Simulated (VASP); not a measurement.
## C: single point with PBEsol

Crystal: C.

```
C
1.0
     0.00000    1.75906    1.78156
     1.75906    0.00000    1.78156
     1.75906    1.75906    0.00000
C
2
Direct
  0.00000 0.00000 0.00000
  0.25000 0.25000 0.25000
```

This cell differs from its parent crystal: strained cell.

| Property | Result |
| --- | --- |
| Program | VASP 6.6.1 |
| Task | single point |
| Functional | PBEsol |
| Potentials or basis | VASP PAW PBE potentials, release 64 (C) |
| Cutoff | 600 eV |
| k mesh | 10 × 10 × 10 |
| Occupations | gaussian, width 0.02 eV |
| Spin | no spin polarisation |
| Dipole correction | no |
| Further INCAR settings | ALGO = Normal; EDIFF = 1e-06; NBANDS = 11 |

* Pressure: 8.7 GPa
* Band gap on the k mesh: 3.93 eV (least direct gap 5.50 eV)

Stress tensor (GPa, compression positive):
```
12.74  0.00  0.00
 0.00 12.74  0.00
 0.00  0.00  0.53
```

Levels at points of the mesh, in eV from the valence-band top:
```tsv
k point	band 1	band 2	band 3	band 4	band 5	band 6	band 7	band 8	band 9
(0.00, 0.00, 0.00)	-21.97	-0.20	0.00	0.00	5.50	5.50	5.66	13.95	19.27
(0.50, 0.00, 0.00)	-15.98	-13.85	-3.07	-2.83	8.31	8.50	9.23	15.68	21.99
(0.50, 0.50, 0.00)	-13.18	-13.18	-6.45	-6.45	4.80	4.80	17.11	17.11	23.42
(0.50, 0.00, 0.50)	-12.98	-12.98	-6.64	-6.64	4.49	4.49	17.17	17.17	23.60
```

It took 18 s on 1 thread of Intel Xeon 8259CL (shared host), peak memory 0.12 GiB.

Caveat: the cell differs from its parent crystal (strained cell); the stress differs along the axes, from 1 to 13 GPa; the PAW data sets were made with another functional, which shifts forces and pressure a little. A k mesh can miss the band edges.
